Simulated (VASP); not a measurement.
# AlIn2B2As (P-6m2) in VASP: a series of runs, part 2 of 2

VASP 6.6.1. The steps go on from the part before.

## (5) Single point, PBE

This run uses another cell than the first one, of 21.85 Å³/atom.

File INCAR:

```
PREC = Accurate
ENCUT = 500
EDIFF = 1E-6
ISMEAR = 0
SIGMA = 0.2
LREAL = False
LASPH = True
NELM = 120
ALGO = Normal
ISIF = 2
LWAVE = False
LCHARG = False
GGA = PE
NBANDS = 29
GGA_COMPAT = False
```

File KPOINTS:

```
regular mesh
0
Gamma
  5 5 2
```

File POSCAR:

```
AlIn2B2As
1.0
    3.7785591571     -0.0000000029      0.0000000000
   -1.8892795760      3.2723282213      0.0000000000
    0.0000000000      0.0000000000     10.6031202669
Al In B As
1 2 2 1
Direct
    0.0000000000      0.0000000000      0.0000000000
    0.3333333333      0.6666666667      0.2846181398
    0.3333333333      0.6666666667      0.7153818602
    0.3333333333      0.6666666667      0.5000000000
    0.6666666667      0.3333333333      0.5000000000
    0.6666666667      0.3333333333      0.0000000000
```

Potentials or basis: VASP PAW PBE potentials, release 64 (Al, In_d, B, As).

Command:

```
$ cat potpaw_PBE.64/Al/POTCAR potpaw_PBE.64/In_d/POTCAR potpaw_PBE.64/B/POTCAR potpaw_PBE.64/As/POTCAR > POTCAR
$ mpirun -np 1 vasp_std > vasp.out
```

OUTCAR:

```text
PREC = Accurate
   ENCUT = 500
   EDIFF = 1E-6
   ISMEAR = 0
   LREAL = False
   LASPH = True
   NELM = 120
   ISIF = 2
   GGA = PE

 ion  position               nearest neighbor table
   1  0.000  0.000  0.000-   6 2.18   6 2.18   6 2.18
   2  0.333  0.667  0.285-   4 2.28
   3  0.333  0.667  0.715-   4 2.28
   4  0.333  0.667  0.500-   2 2.28   3 2.28
   5  0.667  0.333  0.500-
   6  0.667  0.333  0.000-   1 2.18   1 2.18   1 2.18

  LATTYP: Found a hexagonal cell.
 ALAT       =     3.7785591571
 C/A-ratio  =     2.8061278985

  Lattice vectors:

 A1 = (   3.7785591571,  -0.0000000029,   0.0000000000)
 A2 = (  -1.8892795760,   3.2723282213,   0.0000000000)
 A3 = (   0.0000000000,   0.0000000000,  10.6031202669)

Analysis of symmetry for initial positions (statically):
=====================================================================
 Subroutine PRICEL returns:
 Original cell was already a primitive cell.
[... 161 lines left out ...]

  energy without entropy =      -21.69182428  energy(sigma->0) =      -21.71355501

 E-fermi :   4.8890     XC(G=0):  -9.3565

 val. band max:        4.8694341194   @ k =   0.2000   0.2000   0.0000
 cond. band min:       5.1124304378   @ k =   0.4000   0.2000   0.5000
 fundamental gap:      0.2429963184
 Fermi energy:         4.8890176180

 k-point     1 :       0.0000    0.0000    0.0000
  band No.  band energies     occupation
      1      -9.7800      2.00000
      2      -9.7400      2.00000
      3      -9.7028      2.00000
      4      -9.7028      2.00000
      5      -9.7021      2.00000
      6      -9.7021      2.00000
[... 309 lines left out ...]
     28       9.0116      0.00000
     29      10.2679      0.00000

------------------------ aborting loop because EDIFF is reached ----------------------------------------

  FORCE on cell =-STRESS in cart. coord.  units (eV):
  Direction    XX          YY          ZZ          XY          YZ          ZX
  --------------------------------------------------------------------------------------
  -------------------------------------------------------------------------------------
  Total        0.0216705      0.0216705      0.2748202      0.0000000      0.0000000      0.0000000
  in kB        0.2648269      0.2648269      3.3584771      0.0000000      0.0000000      0.0000000
  external PRESSURE =       1.2960436 kB  Pullay stress =       0.0000000 kB

 VOLUME and BASIS-vectors are now :
 -----------------------------------------------------------------------------
  energy-cutoff  :      500.00
  volume of cell :      131.10
      direct lattice vectors                 reciprocal lattice vectors
     3.778559157 -0.000000003  0.000000000     0.264651143  0.152796408  0.000000000
    -1.889279576  3.272328221  0.000000000     0.000000000  0.305592817  0.000000000
     0.000000000  0.000000000 10.603120267     0.000000000  0.000000000  0.094311861

 POSITION                                       TOTAL-FORCE (eV/Angst)
 -----------------------------------------------------------------------------------
      0.00000      0.00000      0.00000         0.000000     -0.000000      0.000000
      0.00000      2.18155      3.01784        -0.000000     -0.000000     -0.026586
      0.00000      2.18155      7.58528        -0.000000     -0.000000      0.026586
      0.00000      2.18155      5.30156         0.000000     -0.000000      0.000000
      1.88928      1.09078      5.30156         0.000000     -0.000000      0.000000
      1.88928      1.09078      0.00000        -0.000000      0.000000      0.000000
 -----------------------------------------------------------------------------------
    total drift:                               -0.000000      0.000000     -0.000000

  FREE ENERGIE OF THE ION-ELECTRON SYSTEM (eV)
  ---------------------------------------------------
  free  energy   TOTEN  =       -21.7352857299 eV

  energy  without entropy=      -21.6918242809  energy(sigma->0) =      -21.71355501
```

stdout:

```text
POSCAR found type information on POSCAR AlInB As
 POSCAR found :  4 types and       6 ions
 scaLAPACK will be used
 LDA part: xc-table for (Slater+PW92), standard interpolation
 POSCAR, INCAR and KPOINTS ok, starting setup
 FFT: planning ... GRIDC
 FFT: planning ... GRID_SOFT
 FFT: planning ... GRID
 WAVECAR not read
 entering main loop
```

Wall time 44 s (1 thread of Intel Xeon (Emerald Rapids), shared host); peak memory 0.25 GiB.

Results:

```
Free energy            : -21.7353 eV
Pressure               : 0.1 GPa
Largest force          : 0.027 eV/Å
Band gap on the k mesh : zero (bands 20 and 21 overlap by 0.71 eV)
```

Forces on the atoms (eV/Å):
```
Al   0.000  0.000  0.000
In   0.000  0.000 -0.027
In   0.000  0.000  0.027
B    0.000  0.000  0.000
B    0.000  0.000  0.000
As   0.000  0.000  0.000
```

Stress tensor (GPa, compression positive):
```
0.03 0.00 0.00
0.00 0.03 0.00
0.00 0.00 0.34
```

Levels at points of the mesh, in eV from the Fermi level:
| k point | band 17 | band 18 | band 19 | band 20 | band 21 | band 22 | band 23 | band 24 |
| --- | --- | --- | --- | --- | --- | --- | --- | --- |
| (0.00, 0.00, 0.00) | -2.36 | -0.03 | -0.03 | 0.36 | 1.24 | 2.00 | 3.29 | 3.29 |
| (0.00, 0.00, 0.50) | -2.14 | -1.81 | -0.03 | -0.03 | 1.74 | 2.20 | 3.28 | 3.28 |

Caveat: the k points lie up to 0.38 Å⁻¹ apart, too coarse for converged energies and pressures of a metal; semilocal functionals underestimate gaps, and a narrow one can read as zero; spin-orbit coupling is left out, which moves the levels of the heavy elements.

## (6) Single point, PBE

This run uses another cell than the first one, of 18.96 Å³/atom.

File INCAR:

```
SYSTEM = AlIn2B2As
  PREC = Accurate
  ENCUT = 500
  EDIFF = 1E-6
  ISMEAR = 0
  SIGMA = 0.2
  LREAL = .False.
  LASPH = .True.
  NELM = 120
  ALGO = Normal
  ISIF = 2
  LWAVE = .False.
  LCHARG = .False.
  GGA = PE
  NBANDS = 29
  GGA_COMPAT = .False.
```

File KPOINTS:

```
Automatic mesh
0
Gamma
  4 4 3
  0 0 0
```

File POSCAR:

```
AlIn2B2As
1.0
    3.7195254450      0.0000000000      0.0000000000
   -1.8597627225      3.2212035254      0.0000000000
    0.0000000000      0.0000000000      9.4971191986
Al In B As
1 2 2 1
Direct
    0.6666666667      0.3333333333      0.5000000000
    0.0000000000      0.0000000000      0.2935297318
    0.0000000000      0.0000000000      0.7064702682
    0.3333333333      0.6666666667      0.9104037516
    0.3333333333      0.6666666667      0.0895962484
    0.0000000000      0.0000000000      0.0000000000
```

Potentials or basis: VASP PAW PBE potentials, release 64 (Al, In_d, B, As).

Command:

```
$ cat potpaw_PBE.64/Al/POTCAR potpaw_PBE.64/In_d/POTCAR potpaw_PBE.64/B/POTCAR potpaw_PBE.64/As/POTCAR > POTCAR
$ mpirun -np 1 vasp_std > vasp.out
```

Run time: 17 s. Hardware: 1 thread of Intel Xeon 8481C, shared host; peak memory 0.24 GiB.

It converged, with:

```
Free energy            : -22.3662 eV
Pressure               : 0.3 GPa
Largest force          : 0.041 eV/Å
Band gap on the k mesh : zero (bands 20 and 21 overlap by 2.88 eV)
```

Forces on the atoms (eV/Å):
```
Al   0.000  0.000  0.000
In   0.000  0.000 -0.041
In   0.000  0.000  0.041
B    0.000  0.000 -0.025
B    0.000  0.000  0.025
As   0.000  0.000  0.000
```

Stress tensor (GPa, compression positive):
```
0.31 0.00 0.00
0.00 0.31 0.00
0.00 0.00 0.19
```

Levels at points of the mesh, in eV from the Fermi level:
```
           k point  band 18  band 19  band 20  band 21  band 22  band 23
(0.00, 0.00, 0.00)    -2.77     2.27     2.27     2.65     2.67     2.97
(0.50, 0.00, 0.00)    -1.64    -1.43    -0.80    -0.25     0.47     1.47
```

Caveat: the k points lie up to 0.49 Å⁻¹ apart, too coarse for converged energies and pressures of a metal; spin-orbit coupling is left out, which moves the levels of the heavy elements.

## (7) Overview

```csv
task,cell,k mesh,gap on the mesh (eV),pressure (GPa),largest force (eV/Å)
relaxation of cell and atoms,"relaxed from a = 4.379, b = 4.379, c = 7.750 Å, angles 90.0, 90.0, 120.0°, 6 atoms, atomic positions A",4 × 4 × 2,none,0.0,0.01
single point,"a = 4.803, b = 4.803, c = 5.830 Å, angles 90.0, 90.0, 120.0°, 6 atoms, atomic positions B",4 × 4 × 3,none,0.2,0.02
single point,"a = 4.027, b = 4.027, c = 9.385 Å, angles 90.0, 90.0, 120.0°, 6 atoms, atomic positions C",5 × 5 × 2,none,0.1,0.02
single point,"a = 3.779, b = 3.779, c = 10.603 Å, angles 90.0, 90.0, 120.0°, 6 atoms, atomic positions D",5 × 5 × 2,none,0.1,0.03
single point,"a = 3.720, b = 3.720, c = 9.497 Å, angles 90.0, 90.0, 120.0°, 6 atoms, atomic positions E",4 × 4 × 3,none,0.3,0.04
```

Alike in all rows: level PBE; potentials or basis VASP PAW PBE potentials, release 64 (Al, In_d, B, As); no spin polarisation; cutoff (eV) 500; smearing gaussian 0.2 eV.

Caveats: all runs use coarse meshes; spin-orbit coupling is left out, which moves the levels of the heavy elements; semilocal functionals underestimate gaps, and a narrow one can read as zero (at least some runs); the volume moved by over 15 % at a fixed basis, so the end points are rough (at least some runs).

Absolute energies hang on the potentials; compare differences alone.

The gap in the log of VASP goes by the Fermi energy; the results here count the filled bands.